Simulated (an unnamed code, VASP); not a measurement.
**Os: VASP beside the unnamed code**

```
Os
1.0
     3.84773    0.00000    0.00000
    -1.92387    3.33223    0.00000
     0.00000    0.00000    6.56000
Os
4
Cartesian
  0.0000 2.2215 2.8650
  1.9239 1.1107 6.1449
  1.9239 1.1107 3.6950
  0.0000 2.2215 0.4150
```

Alike in both runs: functional r2SCAN; k mesh 6 × 6 × 4; occupations gaussian, width 0.1 eV; no spin polarisation.

The unnamed code relaxed the structure, and its values are those at the end. VASP's run is a single point on that final structure, the one shown.

|  | VASP | unnamed code |
| --- | --- | --- |
| version | VASP 6.6.1 | unnamed code |
| potentials or method | VASP PAW PBE potentials, release 64 (Os) | scalar-relativistic, plane waves, PAW |
| plane-wave cutoff (eV) | 520 | 500 |
| valence electrons in the cell | 32 | 64 |

VASP gave:

```
gap on the k mesh at the Fermi level (eV) : none
pressure (GPa)                            : -1.2
rms of the force components (eV/Å)        : 0.061
```

Problem. Estimate the unnamed code's values.

Solution. gap on the k mesh at the Fermi level (eV): none; pressure (GPa): -0.1; rms of the force components (eV/Å): 0.015.

VASP's potentials were made for PBE, not for r2SCAN. A gap of «none» marks a metal or a gap that the smearing closes. With one functional, cell and mesh, what is left measures potentials, basis and numerics. VASP's potentials hold 32 valence electrons a cell and the unnamed code's 64, so a difference there can come from the potentials and not from the codes.

Spin-orbit coupling is off throughout.
